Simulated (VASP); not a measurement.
FeO:

```
CELL_PARAMETERS angstrom
1.51768 0.87623 2.51579
-1.51768 0.87623 2.51579
0.00000 -1.75247 2.51579
ATOMIC_POSITIONS crystal
Fe 0.00000 0.00000 0.00000
O 0.50000 0.50000 0.50000
```

Base run:

| Quantity | Value |
| --- | --- |
| Program | VASP 6.6.1 |
| Functional | PBE |
| Potentials or basis | VASP PAW PBE potentials, release 64 (Fe, O) |
| Cutoff | 600 eV |
| k mesh | 8 × 8 × 8 |
| Occupations | gaussian, width 0.05 eV |
| Spin | non-collinear spin, twin_end start, spin-orbit coupling |
| Starting moments | [[0.0, 0.0, 3.92], [0.0, 0.0, 0.69]] μB |
| Hubbard terms | Fe d U = 5.0 eV |

Its results: pressure 7.4 GPa; net moment 4.00 μB per cell.

Q: The run is repeated on the same cell with these changes: spin from non-collinear spin, twin_end start, spin-orbit coupling to non-collinear spin, zero start, spin-orbit coupling; moments at the start from [0.0, 0.0, 3.92, 0.0, 0.0, 0.69] to [0, 0, 0, 0, 0, 0]. What comes out?

A: Pressure -17.1 GPa; net moment 0.00 μB per cell.

Caveats: the cell stands under pressure (at least some runs); a cell with one magnetic atom can't hold antiferromagnetic order, which such compounds often take (at least some runs); the cell stands under tension (at least some runs).

Of two timed runs behind this (PBE+U single point with spin-orbit coupling; inputs of 2 atoms), the shorter took 3.1 min of wall time and the longer 4.9 min, on one MPI rank of virtual AMD Turin. Launch command: `mpirun -np 1 vasp_ncl > vasp.out`. The hosts were shared, so the times are rough.
